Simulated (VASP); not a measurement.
# Si2Ni (Fm-3m) in VASP: further runs

The runs below take Si2Ni through single point, with PBE.

Program: VASP 6.6.1. These are calculated values, not measurements. Logs are shortened: lines on timing, memory, paths and dates and some standing lists are left out, and cuts for length are marked.

**1. The cell of the first run**

The structure is cubic, space group Fm-3m (No. 225). Conventional cell: a = 5.361 Å, b = 5.361 Å, c = 5.361 Å, α = 90.00°, β = 90.00°, γ = 90.00°. Within 3.1 Å of Si (site symmetry -43m) lie 4 Ni at 2.32 Å and 6 Si at 2.68 Å. Within 3.1 Å of Ni (site symmetry m-3m) lie 8 Si at 2.32 Å.

**2. Single point, PBE, collinear spin, ferromagnetic start**

INCAR

```
SYSTEM = Si2Ni
ALGO = Normal
EDIFF = 1E-6
ENCUT = 600
GGA = PE
GGA_COMPAT = .FALSE.
ISIF = 2
ISMEAR = 1
ISPIN = 2
LASPH = .TRUE.
LCHARG = .FALSE.
LMAXMIX = 4
LORBIT = 11
LREAL = .FALSE.
LWAVE = .FALSE.
MAGMOM = 0 0 1.5
NBANDS = 20
NELM = 200
PREC = Accurate
SIGMA = 0.05
```

KPOINTS

```
k-points
0
G
  7 7 7
  0 0 0
```

POSCAR

```
Si2Ni
1.0
    0.0000000000      2.6802846403      2.6802846403
    2.6802846403      0.0000000000      2.6802846403
    2.6802846403      2.6802846403      0.0000000000
Si Ni
2 1
Direct
    0.2500000000      0.2500000000      0.2500000000
    0.7500000000      0.7500000000      0.7500000000
    0.0000000000      0.0000000000      0.0000000000
```

Potentials or basis: VASP PAW PBE potentials, release 64 (Si, Ni).

On the command line:

```sh
$ cat potpaw_PBE.64/Si/POTCAR potpaw_PBE.64/Ni/POTCAR > POTCAR
$ mpirun -np 1 vasp_std > vasp.out
```

OUTCAR:

```text
SYSTEM = Si2Ni
   EDIFF = 1E-6
   ENCUT = 600
   GGA = PE
   ISIF = 2
   ISMEAR = 1
   ISPIN = 2
   LASPH = .TRUE.
   LORBIT = 11
   LREAL = .FALSE.
   NELM = 200
   PREC = Accurate

 ion  position               nearest neighbor table
   1  0.250  0.250  0.250-   3 2.32   3 2.32   3 2.32   3 2.32   2 2.68   2 2.68   2 2.68   2 2.68
                             2 2.68   2 2.68
   2  0.750  0.750  0.750-   3 2.32   3 2.32   3 2.32   3 2.32   1 2.68   1 2.68   1 2.68   1 2.68
                             1 2.68   1 2.68
   3  0.000  0.000  0.000-   2 2.32   2 2.32   2 2.32   1 2.32   2 2.32   1 2.32   1 2.32   1 2.32

  LATTYP: Found a face centered cubic cell.
 ALAT       =     5.3605692806

  Lattice vectors:

 A1 = (   0.0000000000,   2.6802846403,   2.6802846403)
 A2 = (   2.6802846403,   0.0000000000,   2.6802846403)
 A3 = (   2.6802846403,   2.6802846403,   0.0000000000)

Analysis of symmetry for initial positions (statically):
=====================================================================
 Subroutine PRICEL returns:
 Original cell was already a primitive cell.

 Routine SETGRP: Setting up the symmetry group for a
 face centered cubic supercell.

 Subroutine GETGRP returns: Found 48 space group operations
 (whereof 48 operations were pure point group operations)
 out of a pool of 48 trial point group operations.

The static configuration has the point symmetry O_h .

Analysis of symmetry for dynamics (positions and initial velocities):
=====================================================================
 Subroutine PRICEL returns:
 Original cell was already a primitive cell.

 Routine SETGRP: Setting up the symmetry group for a
 face centered cubic supercell.

 Subroutine GETGRP returns: Found 48 space group operations
 (whereof 48 operations were pure point group operations)
 out of a pool of 48 trial point group operations.

The dynamic configuration has the point symmetry O_h .

Analysis of structural, dynamic, and magnetic symmetry:
=====================================================================
 Subroutine PRICEL returns:
 Original cell was already a primitive cell.

 Routine SETGRP: Setting up the symmetry group for a
 face centered cubic supercell.

 Subroutine GETGRP returns: Found 48 space group operations
 (whereof 48 operations were pure point group operations)
 out of a pool of 48 trial point group operations.

The overall configuration has the point symmetry O_h .

 Subroutine INISYM returns: Found 48 space group operations
 (whereof 48 operations are pure point group operations),
 and found     1 'primitive' translations

----------------------------------------------------------------------------------------

                                     Primitive cell

  volume of cell :      38.5099

  direct lattice vectors                    reciprocal lattice vectors
     0.000000000  2.680284640  2.680284640    -0.186547351  0.186547351  0.186547351
     2.680284640  0.000000000  2.680284640     0.186547351 -0.186547351  0.186547351
     2.680284640  2.680284640  0.000000000     0.186547351  0.186547351 -0.186547351

  length of vectors
     3.790494889  3.790494889  3.790494889     0.323109490  0.323109490  0.323109490

  position of ions in fractional coordinates (direct lattice)
     0.250000000  0.250000000  0.250000000
     0.750000000  0.750000000  0.750000000
     0.000000000  0.000000000  0.000000000

  ion indices of the primitive-cell ions
   primitive index   ion index
                 1           1
                 2           2
                 3           3

----------------------------------------------------------------------------------------

 KPOINTS: k-points

Automatic generation of k-mesh.
 Grid dimensions read from file:
 generate k-points for:    7    7    7

 Generating k-lattice:

  Cartesian coordinates                     Fractional coordinates (reciprocal lattice)
    -0.026649622  0.026649622  0.026649622     0.142857143  0.000000000  0.000000000
     0.026649622 -0.026649622  0.026649622     0.000000000  0.142857143  0.000000000
     0.026649622  0.026649622 -0.026649622     0.000000000  0.000000000  0.142857143

  Length of vectors
     0.046158499  0.046158499  0.046158499

  Shift w.r.t. Gamma in fractional coordinates (k-lattice)
     0.000000000  0.000000000  0.000000000

 Subroutine IBZKPT returns following result:
 ===========================================

 Found     20 irreducible k-points:

 Following reciprocal coordinates:
            Coordinates               Weight
  0.000000  0.000000  0.000000      1.000000
  0.142857  0.000000  0.000000      8.000000
  0.285714  0.000000  0.000000      8.000000
  0.428571  0.000000  0.000000      8.000000
  0.142857  0.142857  0.000000      6.000000
  0.285714  0.142857  0.000000     24.000000
[... 12 lines left out ...]
 -0.428571  0.428571  0.142857     24.000000
 -0.285714  0.428571  0.142857     24.000000
   k-points           NKPTS =     20   k-points in BZ     NKDIM =     20   number of bands    NBANDS=     20
   number of dos      NEDOS =    301   number of ions     NIONS =      3
   total plane-waves  NPLWV =  27000
   dimension x,y,z NGX =    30 NGY =   30 NGZ =   30
   dimension x,y,z NGXF=    60 NGYF=   60 NGZF=   60
   ions per type =               2   1
   NGX,Y,Z   is equivalent  to a cutoff of  13.16, 13.16, 13.16 a.u.
   NGXF,Y,Z  is equivalent  to a cutoff of  26.32, 26.32, 26.32 a.u.
 SYSTEM =  Si2Ni
   PREC   = accura    normal or accurate (medium, high low for compatibility)
   ISTART =      0    job   : 0-new  1-cont  2-samecut
   ICHARG =      2    charge: 1-file 2-atom 10-const
   ISPIN  =      2    spin polarized calculation?
   LNONCOLLINEAR =      F non collinear calculations
   LSORBIT =      F    spin-orbit coupling
   LASPH  =      T    aspherical Exc in radial PAW
   ENCUT  =  600.0 eV  44.10 Ry    6.64 a.u.   7.57  7.57  7.57*2*pi/ulx,y,z
   NELM   =    200;   NELMIN=  2; NELMDL= -5     # of ELM steps
   EDIFF  = 0.1E-05   stopping-criterion for ELM
   LREAL  =      F    real-space projection
   EDIFFG = 0.1E-04   stopping-criterion for IOM
   NSW    =      0    number of steps for IOM
   IBRION =     -1    ionic relax: 0-MD 1-quasi-New 2-CG
   NFREE  =      0    steps in history (QN), initial steepest desc. (CG)
   ISIF   =      2    stress and relaxation
   ISYM   =      2    0-nonsym 1-usesym 2-fastsym
   POTIM  = 0.5000    time-step for ionic-motion
   TEBEG  =    0.0;   TEEND  =   0.0 temperature during run
   PSTRESS=    0.0 pullay stress
   NELECT =      18.0000    total number of electrons
   NUPDOWN=      -1.0000    fix difference up-down
   EMIN   =  10.00;   EMAX   =-10.00  energy-range for DOS
   EFERMI =   0.00;   METHOD = LEGACY
   ISMEAR =     1;   SIGMA  =   0.05  broadening in eV -4-tet -1-fermi 0-gaus
   EFERMI_NEDOS =   21; number of points for ismear=-14 and -15
   IALGO  =     38    algorithm
   IMIX   =      4    mixing-type and parameters
     AMIX     =   0.40;   BMIX     =  1.00
     AMIX_MAG =   1.60;   BMIX_MAG =  1.00
  volume/ion in A,a.u.               =      12.84        86.63
  Fermi-wavevector in a.u.,A,eV,Ry     =   1.270500  2.400897 21.962128  1.614171
  Thomas-Fermi vector in A             =   2.403484
   LORBIT       =     11    0 simple, 1 ext, 2 COOP (PROOUT), +10 PAW based schemes
   GGA     = PE    functional components
   LHFCALC =     F    Hartree Fock is set to
   AEXX    =    0.0000 exact exchange contribution
   IVDW    =     0    specifies the selected vdW correction
   LEPSILON=     F    determine dielectric tensor
   LRPA    =     F    only Hartree local field effects (RPA)
 spin polarized calculation
 Methfessel and Paxton  Order N= 1 SIGMA  =   0.05
  energy-cutoff  :      600.00
  volume of cell :       38.51
 maximum number of plane-waves:      1308
 NGX is ok and might be reduce to    30

 number of electron      17.9999997 magnetization      -0.0001157

 number of electron      17.9999997 magnetization       0.0000131

 Free energy of the ion-electron system (eV)
  ---------------------------------------------------
  ext. energy  EPLUGINS =         0.00000000
  ---------------------------------------------------
  free energy    TOTEN  =       -17.34185697 eV

  energy without entropy =      -17.34141100  energy(sigma->0) =      -17.34170831

 E-fermi :  10.8122     XC(G=0): -11.7032

 val. band max:       10.7528606549   @ k =  -0.4286   0.4286   0.0000
 cond. band min:      10.8290825102   @ k =   0.4286   0.2857   0.0000
 fundamental gap:      0.0762218553
 Fermi energy:        10.8121957050

 spin component 1

 k-point     1 :       0.0000    0.0000    0.0000
  band No.  band energies     occupation
      1      -3.2636      1.00000
      2       5.4582      1.00000
      3       5.4582      1.00000
      4       5.4582      1.00000
      5       7.1738      1.00000
      6       7.1738      1.00000
[... 12 lines left out ...]
     19      20.0806      0.00000
[... 420 lines left out ...]
      3       3.5571      1.00000
      4       4.6484      1.00000
      5       6.7983      1.00000
      6       6.8683      1.00000
[... 12 lines left out ...]
     19      24.3863      0.00000
     20      27.5727      0.00000
 Fermi energy:        10.8121957050

 spin component 2

 k-point     1 :       0.0000    0.0000    0.0000
  band No.  band energies     occupation
      1      -3.2636      1.00000
      2       5.4582      1.00000
      3       5.4582      1.00000
      4       5.4582      1.00000
      5       7.1738      1.00000
      6       7.1738      1.00000
[... 12 lines left out ...]
     19      20.0806      0.00000
[... 421 lines left out ...]
      4       4.6484      1.00000
      5       6.7983      1.00000
      6       6.8683      1.00000
[... 12 lines left out ...]
     19      24.3863      0.00000
     20      27.5582      0.00000

------------------------ aborting loop because EDIFF is reached ----------------------------------------

  FORCE on cell =-STRESS in cart. coord.  units (eV):
  Direction    XX          YY          ZZ          XY          YZ          ZX
  --------------------------------------------------------------------------------------
  -------------------------------------------------------------------------------------
  Total        1.7726165      1.7726165      1.7726165     -0.0000000     -0.0000000      0.0000000
  in kB       73.7484037     73.7484037     73.7484037     -0.0000000     -0.0000000      0.0000000
  external PRESSURE =      73.7484037 kB  Pullay stress =       0.0000000 kB

 VOLUME and BASIS-vectors are now :
 -----------------------------------------------------------------------------
  energy-cutoff  :      600.00
  volume of cell :       38.51
      direct lattice vectors                 reciprocal lattice vectors
     0.000000000  2.680284640  2.680284640    -0.186547351  0.186547351  0.186547351
     2.680284640  0.000000000  2.680284640     0.186547351 -0.186547351  0.186547351
     2.680284640  2.680284640  0.000000000     0.186547351  0.186547351 -0.186547351

 POSITION                                       TOTAL-FORCE (eV/Angst)
 -----------------------------------------------------------------------------------
      1.34014      1.34014      1.34014        -0.000000     -0.000000     -0.000000
      4.02043      4.02043      4.02043         0.000000      0.000000      0.000000
      0.00000      0.00000      0.00000         0.000000      0.000000     -0.000000
 -----------------------------------------------------------------------------------
    total drift:                                0.000000     -0.000000     -0.000000

  FREE ENERGIE OF THE ION-ELECTRON SYSTEM (eV)
  ---------------------------------------------------
  free  energy   TOTEN  =       -17.3418569686 eV

  energy  without entropy=      -17.3414110039  energy(sigma->0) =      -17.34170831

 total charge

# of ion       s       p       d       tot
------------------------------------------
    1        0.737   0.863   0.000   1.600
    2        0.737   0.863   0.000   1.600
    3        0.572   0.839   8.463   9.874
--------------------------------------------------
tot          2.045   2.565   8.463  13.074

 magnetization (x)

# of ion       s       p       d       tot
------------------------------------------
    1       -0.000  -0.000   0.000  -0.000
    2       -0.000  -0.000   0.000  -0.000
    3       -0.000   0.000  -0.000  -0.000
--------------------------------------------------
tot         -0.000   0.000  -0.000  -0.000
```

Wall time 34 s (1 thread of Intel Xeon (Emerald Rapids), shared host); peak memory 0.2 GiB.

What came out:

```
Free energy                                           : -17.3419 eV
Pressure                                              : 7.4 GPa
Band gap on the k mesh                                : zero (filled and empty bands overlap)
Net moment                                            : 0.00 μB per cell
Valence electrons inside the program's atomic spheres : Si 1.60; Ni 9.87
```

Caveat: the cell stands under pressure; the moments typed at the start vanished in this run.

**3. Single point, PBE, collinear spin, ferromagnetic start**

This run uses another cell than the first one, of 12.18 Å³/atom.

INCAR

```
PREC = Accurate
ENCUT = 600
EDIFF = 1E-6
ISMEAR = 1
SIGMA = 0.05
LREAL = False
LASPH = True
NELM = 200
ALGO = Normal
ISIF = 2
LWAVE = False
LCHARG = False
ISPIN = 2
MAGMOM = 0 0 1.5
LORBIT = 11
LMAXMIX = 4
GGA = PE
NBANDS = 20
GGA_COMPAT = False
```

KPOINTS

```
regular mesh
0
Gamma
  7 7 7
```

POSCAR

```
Si2Ni
1.0
    0.0000000000      2.6336615092      2.6336615092
    2.6336615092      0.0000000000      2.6336615092
    2.6336615092      2.6336615092      0.0000000000
Si Ni
2 1
Direct
    0.2500000000      0.2500000000      0.2500000000
    0.7500000000      0.7500000000      0.7500000000
    0.0000000000      0.0000000000      0.0000000000
```

Potentials or basis: VASP PAW PBE potentials, release 64 (Si, Ni).

On the command line:

```sh
$ cat potpaw_PBE.64/Si/POTCAR potpaw_PBE.64/Ni/POTCAR > POTCAR
$ mpirun -np 1 vasp_std > vasp.out
```

It took 45 s on 1 thread of Intel Xeon (Emerald Rapids), shared host; peak memory 0.2 GiB.

It converged, with:

- Free energy: -17.1872 eV
- Pressure: 18.2 GPa
- Band gap on the k mesh: zero (filled and empty bands overlap)
- Net moment: 0.00 μB per cell
- Valence electrons inside the program's atomic spheres: Si 1.63; Ni 10.02

Levels at points of the mesh, in eV from the Fermi level:
Spin up:
```tsv
k point	band 7	band 8	band 9	band 10	band 11	band 12
(0.00, 0.00, 0.00)	0.27	1.74	1.74	1.74	2.06	2.06
```
Spin down:
```csv
k point,band 5,band 6,band 7,band 8,band 9,band 10,band 11,band 12,band 13,band 14
"(0.00, 0.00, 0.00)",-4.03,-4.03,0.27,1.74,1.74,1.74,2.06,2.06,2.06,4.84
```

Caveat: the cell stands under pressure; the moments typed at the start vanished in this run.

The gap in the log of VASP goes by the Fermi energy; the results here count the filled bands.